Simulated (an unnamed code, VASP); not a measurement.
# One calculation of Ga2AsP, two programs

File INCAR:

```
ALGO     = Normal         # electronic algorithm
EDIFF    = 1E-7           # SCF threshold, eV
ENCUT    = 520            # plane-wave cutoff, eV
GGA      = PE             # functional
ISIF     = 2              # what is computed and relaxed
ISMEAR   = 0              # smearing method
LASPH    = True           # aspherical terms in the spheres
LCHARG   = False          # write CHGCAR
LREAL    = False          # projectors in reciprocal space
LWAVE    = False          # write WAVECAR
NBANDS   = 46             # bands
NELM     = 60             # most SCF steps
PREC     = Accurate       # precision mode
SIGMA    = 0.01           # smearing width, eV
```

File KPOINTS:

```
k-points
0
Gamma
  6 6 2
```

POSCAR

```
Ga2AsP
1.0
    3.9320886952      0.0000000000      0.0000000000
    0.0000000000      3.9320886952      0.0000000000
    0.0000000000      0.0000000000     11.1039089601
P Ga As
2 4 2
Direct
    0.5000000000      0.0000000000      0.1207086257
    0.0000000000      0.5000000000      0.8792913743
    0.5000000000      0.5000000000      0.0000000000
    0.0000000000      0.0000000000      0.7587346624
    0.5000000000      0.5000000000      0.5000000000
    0.0000000000      0.0000000000      0.2412653376
    0.5000000000      0.0000000000      0.6292649910
    0.0000000000      0.5000000000      0.3707350090
```

Input for the unnamed code:

```yaml
crystal:
  lattice:
    - [3.9320886952, 0.0, 0.0]
    - [0.0, 3.9320886952, 0.0]
    - [0.0, 0.0, 11.1039089601]
  atoms:
    - { symbol: P, position: [0.5, 0.0, 0.1207086257] }
    - { symbol: Ga, position: [0.5, 0.5, 0.0] }
    - { symbol: P, position: [0.0, 0.5, 0.8792913743] }
    - { symbol: Ga, position: [0.0, 0.0, 0.7587346624] }
    - { symbol: As, position: [0.5, 0.0, 0.629264991] }
    - { symbol: Ga, position: [0.5, 0.5, 0.5] }
    - { symbol: As, position: [0.0, 0.5, 0.370735009] }
    - { symbol: Ga, position: [0.0, 0.0, 0.2412653376] }
kpoints:
  mp_grid: { grid: [6, 6, 2] }
  band_path:
    path:
      - [0.0, 0.0, 0.0]
      - [0.0, 0.5, 0.0]
      - [0.5, 0.5, 0.0]
      - [0.0, 0.0, 0.5]
      - [0.0, 0.5, 0.5]
      - [0.5, 0.5, 0.5]
    npoints: 1
hamiltonian:
  xc: pbe
scf:
  occupations: { method: fixed }
  n_extra_bands: 6
output:
  forces: true
  stress: true
  eigenvalues: true
```

Alike in both runs: task single point; functional PBE; k mesh 6 × 6 × 2; no spin polarisation.

|  | VASP | unnamed code |
| --- | --- | --- |
| version | VASP 6.6.1 | unnamed code |
| potentials or method | VASP PAW PBE potentials, release 64 (P, Ga_d, As) | plane waves, PAW |
| plane-wave cutoff (eV) | 520 | 420 |
| occupations | gaussian, width 0.01 eV | fixed |
| valence electrons in the cell | 72 | 92 |

VASP gave:

- gap on the k mesh at the Fermi level (eV): 1.08
- pressure (GPa): 2.7
- rms of the force components (eV/Å): 0.022

Question: Which values does the unnamed code return?

Answer: gap on the k mesh at the Fermi level (eV): 1.08; pressure (GPa): 2.6; rms of the force components (eV/Å): 0.016.

VASP's potentials hold 72 valence electrons a cell and the unnamed code's 92, so a difference there can come from the potentials and not from the codes.

How long it took:

- unnamed code: 14 s of wall time on 2 threads of an Arm Neoverse V1, started by `dft run input.yaml --threads 2 --pin off --max-ram 3686MiB --backend cpu --events-out ev --progress --plain --runs-dir out`.

Each time is that of a single run on a shared host, so it is rough. A time includes anything else that the run computed. The unnamed code was a development build. These times show the scale of the cost.
